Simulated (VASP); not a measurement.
# Li2Pd (P6/mmm) in VASP: further runs

The runs below take Li2Pd through single point, with LDA.

Program: VASP 6.6.1. These are calculated values, not measurements. Logs are shortened: lines on timing, memory, paths and dates and some standing lists are left out, and cuts for length are marked.

## (1) The cell of the first run

Symmetry: P6/mmm, No. 191, hexagonal system. The conventional cell has a = 4.227 Å, b = 4.227 Å, c = 2.705 Å, α = 90.00°, β = 90.00°, γ = 120.00°. Li (site symmetry -6m2) has 5 Li at 2.44 to 2.70 Å and 6 Pd at 2.79 Å within 3.2 Å. Pd (site symmetry 6/mmm) has 2 Pd at 2.70 Å and 12 Li at 2.79 Å within 3.6 Å.

## (2) Single point, LDA (zz strain of -1 %)

Input file INCAR:

```
SYSTEM = Li2Pd
ALGO     = Normal         ! electronic algorithm
EDIFF    = 1E-6           ! SCF threshold, eV
ENCUT    = 520            ! plane-wave cutoff, eV
GGA      = CA             ! functional
ISIF     = 2              ! what is computed and relaxed
ISMEAR   = -1             ! smearing method
LASPH    = .TRUE.         ! aspherical terms in the spheres
LCHARG   = .TRUE.         ! write CHGCAR
LELF     = .TRUE.         ! ELF
LREAL    = .FALSE.        ! projectors in reciprocal space
LVHAR    = .TRUE.       
LWAVE    = .FALSE.        ! write WAVECAR
NBANDS   = 15             ! bands
NELM     = 100            ! most SCF steps
PREC     = Accurate       ! precision mode
SIGMA    = 0.08           ! smearing width, eV
```

Input file KPOINTS:

```
k-points
0
G
  11 11 15
  0 0 0
```

Input file POSCAR:

```
Li2Pd
1.0
    4.2267001844      0.0000000000      0.0000000000
   -2.1133500922      3.6604297339      0.0000000000
    0.0000000000      0.0000000000      2.7045810000
Li Pd
2 1
Direct
    0.3333333333      0.6666666667      0.5000000000
    0.6666666667      0.3333333333      0.5000000000
    0.0000000000      0.0000000000      0.0000000000
```

Potentials or basis: VASP PAW LDA potentials, release 64 (Li_sv, Pd).

On the command line:

```bash
$ cat potpaw_LDA.64/Li_sv/POTCAR potpaw_LDA.64/Pd/POTCAR > POTCAR
$ mpirun -np 1 vasp_std > vasp.out
```

OUTCAR:

```text
SYSTEM = Li2Pd
   EDIFF = 1E-6
   ENCUT = 520
   GGA = CA
   ISIF = 2
   ISMEAR = -1
   LASPH = .TRUE.
   LREAL = .FALSE.
   NELM = 100
   PREC = Accurate

 ion  position               nearest neighbor table
   1  0.333  0.667  0.500-   2 2.44   2 2.44   2 2.44   3 2.79   3 2.79   3 2.79   3 2.79   3 2.79
                             3 2.79
   2  0.667  0.333  0.500-   1 2.44   1 2.44   1 2.44   3 2.79   3 2.79   3 2.79   3 2.79   3 2.79
                             3 2.79
   3  0.000  0.000  0.000-   1 2.79   2 2.79   1 2.79   2 2.79   2 2.79   2 2.79   1 2.79   1 2.79
                             2 2.79   2 2.79   1 2.79   1 2.79

  LATTYP: Found a hexagonal cell.
 ALAT       =     4.2267001844
 C/A-ratio  =     0.6398800203

  Lattice vectors:

 A1 = (   4.2267001844,   0.0000000000,   0.0000000000)
 A2 = (  -2.1133500922,   3.6604297339,   0.0000000000)
 A3 = (   0.0000000000,   0.0000000000,   2.7045810000)

Analysis of symmetry for initial positions (statically):
=====================================================================
 Subroutine PRICEL returns:
 Original cell was already a primitive cell.

 Routine SETGRP: Setting up the symmetry group for a
 hexagonal supercell.

 Subroutine GETGRP returns: Found 24 space group operations
 (whereof 24 operations were pure point group operations)
 out of a pool of 24 trial point group operations.

The static configuration has the point symmetry D_6h.

Analysis of symmetry for dynamics (positions and initial velocities):
=====================================================================
 Subroutine PRICEL returns:
 Original cell was already a primitive cell.

 Routine SETGRP: Setting up the symmetry group for a
 hexagonal supercell.

 Subroutine GETGRP returns: Found 24 space group operations
 (whereof 24 operations were pure point group operations)
 out of a pool of 24 trial point group operations.

The dynamic configuration has the point symmetry D_6h.

 Subroutine INISYM returns: Found 24 space group operations
 (whereof 24 operations are pure point group operations),
 and found     1 'primitive' translations

----------------------------------------------------------------------------------------

                                     Primitive cell

  volume of cell :      41.8440

  direct lattice vectors                    reciprocal lattice vectors
     4.226700184  0.000000000  0.000000000     0.236591184  0.136595984  0.000000000
    -2.113350092  3.660429734  0.000000000     0.000000000  0.273191967  0.000000000
[... 95 lines left out ...]
   POTIM  = 0.5000    time-step for ionic-motion
   TEBEG  =    0.0;   TEEND  =   0.0 temperature during run
   PSTRESS=    0.0 pullay stress
   NELECT =      16.0000    total number of electrons
   NUPDOWN=      -1.0000    fix difference up-down
   EMIN   =  10.00;   EMAX   =-10.00  energy-range for DOS
   EFERMI =   0.00;   METHOD = LEGACY
   ISMEAR =    -1;   SIGMA  =   0.08  broadening in eV -4-tet -1-fermi 0-gaus
   EFERMI_NEDOS =   21; number of points for ismear=-14 and -15
   IALGO  =     38    algorithm
   IMIX   =      4    mixing-type and parameters
     AMIX     =   0.40;   BMIX     =  1.00
     AMIX_MAG =   1.60;   BMIX_MAG =  1.00
  volume/ion in A,a.u.               =      13.95        94.13
  Fermi-wavevector in a.u.,A,eV,Ry     =   1.188239  2.245445 19.210215  1.411911
  Thomas-Fermi vector in A             =   2.324372
   LORBIT       =      0    0 simple, 1 ext, 2 COOP (PROOUT), +10 PAW based schemes
   GGA     = CA    functional components
   LHFCALC =     F    Hartree Fock is set to
   AEXX    =    0.0000 exact exchange contribution
   IVDW    =     0    specifies the selected vdW correction
   LEPSILON=     F    determine dielectric tensor
   LRPA    =     F    only Hartree local field effects (RPA)
 non-spin polarized calculation
  energy-cutoff  :      520.00
  volume of cell :       41.84
 maximum number of plane-waves:      1144
 NGX is ok and might be reduce to    32

 number of electron      15.9999989 magnetization

 Free energy of the ion-electron system (eV)
  ---------------------------------------------------
  ext. energy  EPLUGINS =         0.00000000
  ---------------------------------------------------
  free energy    TOTEN  =       -11.66425329 eV

  energy without entropy =      -11.64925242  energy(sigma->0) =      -11.65675286

 E-fermi :   4.4448     XC(G=0): -10.1336

 val. band max:        4.4024129088   @ k =   0.3636   0.0909   0.4000
 cond. band min:       4.4678485656   @ k =   0.3636   0.2727   0.0667
 fundamental gap:      0.0654356568
 Fermi energy:         4.4448315102

 k-point     1 :       0.0000    0.0000    0.0000
  band No.  band energies     occupation
      1     -40.4325      2.00000
      2     -40.3264      2.00000
      3      -0.7045      2.00000
      4       0.7622      2.00000
      5       1.4950      2.00000
      6       1.4950      2.00000
      7       3.3977      2.00000
      8       3.3977      2.00000
      9       8.5394      0.00000
     10       8.5394      0.00000
     11       9.9403      0.00000
     12       9.9403      0.00000
     13      13.5216      0.00000
     14      14.7538      0.00000
[... 401 lines left out ...]
      2     -40.3380      2.00000
      3      -0.2306      2.00000
      4       0.9699      2.00000
      5       1.5294      2.00000
      6       1.8341      2.00000
      7       3.1998      2.00000
      8       3.2309      2.00000
      9       5.8867      0.00000
     10       6.6412      0.00000
     11      11.5280      0.00000
     12      12.5038      0.00000
     13      14.7130      0.00000
     14      15.7205      0.00000
     15      17.1916      0.00000

 [... further k-points ...]
[... 5 lines left out ...]
  --------------------------------------------------------------------------------------
  -------------------------------------------------------------------------------------
  Total       -0.9742864     -0.9742864     -1.4405649      0.0000000     -0.0000000     -0.0000000
  in kB      -37.3047149    -37.3047149    -55.1581759      0.0000000     -0.0000000     -0.0000000
  external PRESSURE =     -43.2558686 kB  Pullay stress =       0.0000000 kB

 VOLUME and BASIS-vectors are now :
 -----------------------------------------------------------------------------
  energy-cutoff  :      520.00
  volume of cell :       41.84
      direct lattice vectors                 reciprocal lattice vectors
     4.226700184  0.000000000  0.000000000     0.236591184  0.136595984  0.000000000
    -2.113350092  3.660429734  0.000000000     0.000000000  0.273191967  0.000000000
     0.000000000  0.000000000  2.704581000     0.000000000  0.000000000  0.369743040

 POSITION                                       TOTAL-FORCE (eV/Angst)
 -----------------------------------------------------------------------------------
     -0.00000      2.44029      1.35229         0.000000      0.000000      0.000000
      2.11335      1.22014      1.35229        -0.000000      0.000000     -0.000000
      0.00000      0.00000      0.00000         0.000000      0.000000      0.000000
 -----------------------------------------------------------------------------------
    total drift:                                0.000000     -0.000000     -0.000000

  FREE ENERGIE OF THE ION-ELECTRON SYSTEM (eV)
  ---------------------------------------------------
  free  energy   TOTEN  =       -11.6642532919 eV

  energy  without entropy=      -11.6492524182  energy(sigma->0) =      -11.65675286
```

OSZICAR:

```text
N       E                     dE             d eps       ncg     rms          rms(c)
DAV:   1     0.775061494140E+02    0.77506E+02   -0.69941E+03  3840   0.108E+03
DAV:   2    -0.438933864320E+01   -0.81895E+02   -0.73828E+02  4652   0.242E+02
DAV:   3    -0.119231595347E+02   -0.75338E+01   -0.73713E+01  7214   0.486E+01
DAV:   4    -0.120435665720E+02   -0.12041E+00   -0.11984E+00  4331   0.855E+00
DAV:   5    -0.120456807044E+02   -0.21141E-02   -0.21139E-02  5607   0.874E-01    0.524E+00
DAV:   6    -0.118363349011E+02    0.20935E+00   -0.18507E+00  4225   0.130E+01    0.226E+00
DAV:   7    -0.116768710174E+02    0.15946E+00   -0.31481E-01  4169   0.556E+00    0.728E-01
DAV:   8    -0.116656846708E+02    0.11186E-01   -0.15903E-02  5654   0.786E-01    0.336E-01
DAV:   9    -0.116642303292E+02    0.14543E-02   -0.59912E-03  4906   0.688E-01    0.785E-02
DAV:  10    -0.116642567658E+02   -0.26437E-04   -0.13790E-04  4961   0.106E-01    0.175E-02
DAV:  11    -0.116642533930E+02    0.33727E-05   -0.19170E-05  5066   0.417E-02    0.355E-03
DAV:  12    -0.116642532919E+02    0.10116E-06   -0.58476E-07  3468   0.698E-03
   1 F= -.11664253E+02 E0= -.11656753E+02  d E =-.150009E-01
```

stdout:

```text
POSCAR found type information on POSCAR LiPd
 POSCAR found :  2 types and       3 ions
 scaLAPACK will be used
 LDA part: xc-table for (Slater(with rela. corr.)+CA(PZ))
 , standard interpolation
 POSCAR, INCAR and KPOINTS ok, starting setup
 FFT: planning ... GRIDC
 FFT: planning ... GRID_SOFT
 FFT: planning ... GRID
 WAVECAR not read
 entering main loop
```

It took 66 s on 1 thread of Oxide Virtual Turin-like, shared host; peak memory 0.17 GiB.

Results:

- Free energy: -11.6643 eV
- Band gap on the k mesh: zero (bands 8 and 9 overlap by 2.33 eV)

Caveat: the cell differs from its parent crystal (zz strain of -1 %); the cutoff is under 1.25 times the usual one of these potentials, so pressure, stress and relaxed cells hold a basis-set (Pulay) error.

## (3) Single point, LDA (zz strain of +1 %)

Input file INCAR:

```
  PREC = Accurate
  ENCUT = 520
  EDIFF = 1E-6
  ISMEAR = -1
  SIGMA = 0.08
  LREAL = False
  LASPH = True
  NELM = 60
  ALGO = Normal
  ISIF = 2
  LWAVE = False
  LCHARG = False
  GGA = CA
  NBANDS = 15
```

Input file KPOINTS:

```
Automatic mesh
0
Gamma
  11 11 15
```

POSCAR: that of step 2 with these lines changed.

```diff
@@ -4,3 +4,3 @@
    -2.1133500922      3.6604297339      0.0000000000
-    0.0000000000      0.0000000000      2.7045810000
+    0.0000000000      0.0000000000      2.7592190000
 Li Pd
```

Potentials or basis: VASP PAW LDA potentials, release 64 (Li_sv, Pd).

On the command line:

```bash
$ cat potpaw_LDA.64/Li_sv/POTCAR potpaw_LDA.64/Pd/POTCAR > POTCAR
$ mpirun -np 1 vasp_std > vasp.out
```

OUTCAR:

```text
PREC = Accurate
   ENCUT = 520
   EDIFF = 1E-6
   ISMEAR = -1
   LREAL = False
   LASPH = True
   NELM = 60
   ISIF = 2
   GGA = CA

 ion  position               nearest neighbor table
   1  0.333  0.667  0.500-   2 2.44   2 2.44   2 2.44   3 2.80   3 2.80   3 2.80   3 2.80   3 2.80
                             3 2.80
   2  0.667  0.333  0.500-   1 2.44   1 2.44   1 2.44   3 2.80   3 2.80   3 2.80   3 2.80   3 2.80
                             3 2.80
   3  0.000  0.000  0.000-   1 2.80   2 2.80   1 2.80   2 2.80   2 2.80   2 2.80   1 2.80   1 2.80
                             2 2.80   2 2.80   1 2.80   1 2.80

  LATTYP: Found a hexagonal cell.
 ALAT       =     4.2267001844
 C/A-ratio  =     0.6528068894

  Lattice vectors:

 A1 = (   4.2267001844,   0.0000000000,   0.0000000000)
 A2 = (  -2.1133500922,   3.6604297339,   0.0000000000)
 A3 = (   0.0000000000,   0.0000000000,   2.7592190000)

Analysis of symmetry for initial positions (statically):
=====================================================================
 Subroutine PRICEL returns:
 Original cell was already a primitive cell.

 Routine SETGRP: Setting up the symmetry group for a
 hexagonal supercell.
[... 178 lines left out ...]
      1     -40.6220      2.00000
      2     -40.5166      2.00000
      3      -0.7870      2.00000
      4       0.7577      2.00000
      5       1.4208      2.00000
      6       1.4208      2.00000
      7       3.1772      2.00000
      8       3.1772      2.00000
      9       8.4702      0.00000
     10       8.4702      0.00000
     11       9.7976      0.00000
     12       9.7976      0.00000
     13      13.3423      0.00000
     14      14.5608      0.00000
[... 401 lines left out ...]
      2     -40.5283      2.00000
      3      -0.3012      2.00000
      4       0.9465      2.00000
      5       1.4452      2.00000
      6       1.7511      2.00000
      7       2.9949      2.00000
      8       3.0278      2.00000
      9       5.7831      0.00000
     10       6.5388      0.00000
     11      11.3775      0.00000
     12      12.3678      0.00000
     13      14.5411      0.00000
     14      15.1055      0.00000
     15      16.9472      0.00000

 [... further k-points ...]
[... 5 lines left out ...]
  --------------------------------------------------------------------------------------
  -------------------------------------------------------------------------------------
  Total       -1.0808624     -1.0808624     -2.2112671     -0.0000000      0.0000000     -0.0000000
  in kB      -40.5659164    -40.5659164    -82.9912109     -0.0000000      0.0000000     -0.0000000
  external PRESSURE =     -54.7076812 kB  Pullay stress =       0.0000000 kB

 VOLUME and BASIS-vectors are now :
 -----------------------------------------------------------------------------
  energy-cutoff  :      520.00
  volume of cell :       42.69
      direct lattice vectors                 reciprocal lattice vectors
     4.226700184  0.000000000  0.000000000     0.236591184  0.136595984  0.000000000
    -2.113350092  3.660429734  0.000000000     0.000000000  0.273191967  0.000000000
     0.000000000  0.000000000  2.759219000     0.000000000  0.000000000  0.362421395

 POSITION                                       TOTAL-FORCE (eV/Angst)
 -----------------------------------------------------------------------------------
     -0.00000      2.44029      1.37961        -0.000000      0.000000     -0.000000
      2.11335      1.22014      1.37961         0.000000      0.000000      0.000000
      0.00000      0.00000      0.00000        -0.000000      0.000000      0.000000
 -----------------------------------------------------------------------------------
    total drift:                                0.000000     -0.000000      0.000000

  FREE ENERGIE OF THE ION-ELECTRON SYSTEM (eV)
  ---------------------------------------------------
  free  energy   TOTEN  =       -11.6283590993 eV

  energy  without entropy=      -11.6139963388  energy(sigma->0) =      -11.62117772
```

OSZICAR:

```text
N       E                     dE             d eps       ncg     rms          rms(c)
DAV:   1     0.765121238063E+02    0.76512E+02   -0.69964E+03  3840   0.108E+03
DAV:   2    -0.428528197167E+01   -0.80797E+02   -0.72726E+02  4568   0.240E+02
DAV:   3    -0.118697286618E+02   -0.75844E+01   -0.74149E+01  7360   0.479E+01
DAV:   4    -0.119819805787E+02   -0.11225E+00   -0.11213E+00  4330   0.839E+00
DAV:   5    -0.119837255095E+02   -0.17449E-02   -0.17448E-02  5693   0.851E-01    0.500E+00
DAV:   6    -0.117870573735E+02    0.19667E+00   -0.17131E+00  4239   0.125E+01    0.214E+00
DAV:   7    -0.116401808636E+02    0.14688E+00   -0.29226E-01  4204   0.533E+00    0.701E-01
DAV:   8    -0.116295878812E+02    0.10593E-01   -0.15143E-02  5635   0.758E-01    0.313E-01
DAV:   9    -0.116283357139E+02    0.12522E-02   -0.55532E-03  4870   0.657E-01    0.752E-02
DAV:  10    -0.116283620693E+02   -0.26355E-04   -0.13075E-04  5045   0.104E-01    0.170E-02
DAV:  11    -0.116283591821E+02    0.28873E-05   -0.17348E-05  5024   0.395E-02    0.328E-03
DAV:  12    -0.116283590993E+02    0.82769E-07   -0.50471E-07  3448   0.652E-03
   1 F= -.11628359E+02 E0= -.11621178E+02  d E =-.143628E-01
```

stdout:

```text
POSCAR found type information on POSCAR LiPd
 POSCAR found :  2 types and       3 ions
 scaLAPACK will be used
 LDA part: xc-table for (Slater(with rela. corr.)+CA(PZ))
 , standard interpolation
 POSCAR, INCAR and KPOINTS ok, starting setup
 FFT: planning ... GRIDC
 FFT: planning ... GRID_SOFT
 FFT: planning ... GRID
 WAVECAR not read
 entering main loop
```

It took 72 s on 1 thread of Oxide Virtual Turin-like, shared host; peak memory 0.16 GiB.

Results:

| Quantity | Value |
| --- | --- |
| Free energy | -11.6284 eV |
| Band gap on the k mesh | zero (bands 8 and 9 overlap by 2.27 eV) |

Caveat: the cell differs from its parent crystal (zz strain of +1 %); the cutoff is under 1.25 times the usual one of these potentials, so pressure, stress and relaxed cells hold a basis-set (Pulay) error.

## (4) Single point, LDA (14.37 Å³/atom)

This run uses another cell than the first one, of 14.37 Å³/atom.

Input file INCAR:

```
ALGO = Normal ; EDIFF = 1E-6
ENCUT = 520 ; GGA = CA
ISIF = 2 ; ISMEAR = -1
LASPH = T ; LCHARG = F
LREAL = F ; LWAVE = F
NBANDS = 15 ; NELM = 80
PREC = Accurate ; SIGMA = 0.08
```

Input file KPOINTS:

```
k-points
0
Gamma
  11 11 15
```

Input file POSCAR:

```
Li2Pd
1.0
    4.2546923921      0.0000000000      0.0000000000
   -2.1273461961      3.6846716969      0.0000000000
    0.0000000000      0.0000000000      2.7499925802
Li Pd
2 1
Direct
    0.3333333333      0.6666666667      0.5000000000
    0.6666666667      0.3333333333      0.5000000000
    0.0000000000      0.0000000000      0.0000000000
```

On the command line:

```bash
$ cat potpaw_LDA.64/Li_sv/POTCAR potpaw_LDA.64/Pd/POTCAR > POTCAR
$ mpirun -np 1 vasp_std > vasp.out
```

Run time: 46 s. Hardware: 1 thread of Oxide Virtual Turin-like, shared host; peak memory 0.17 GiB.

Results (log left out):

```
Free energy            : -11.6208 eV
Band gap on the k mesh : zero (bands 8 and 9 overlap by 2.28 eV)
```

Levels at points of the mesh, in eV from the Fermi level:
```tsv
k point	band 4	band 5	band 6	band 7	band 8	band 9	band 10	band 11	band 12	band 13
(0.00, 0.00, 0.00)	-3.51	-2.83	-2.83	-1.06	-1.06	4.12	4.12	5.44	5.44	8.96
```

Caveat: the cutoff is under 1.25 times the usual one of these potentials, so pressure, stress and relaxed cells hold a basis-set (Pulay) error.

[end of part 1 of 2]

The gap in the log of VASP goes by the Fermi energy; the results here count the filled bands.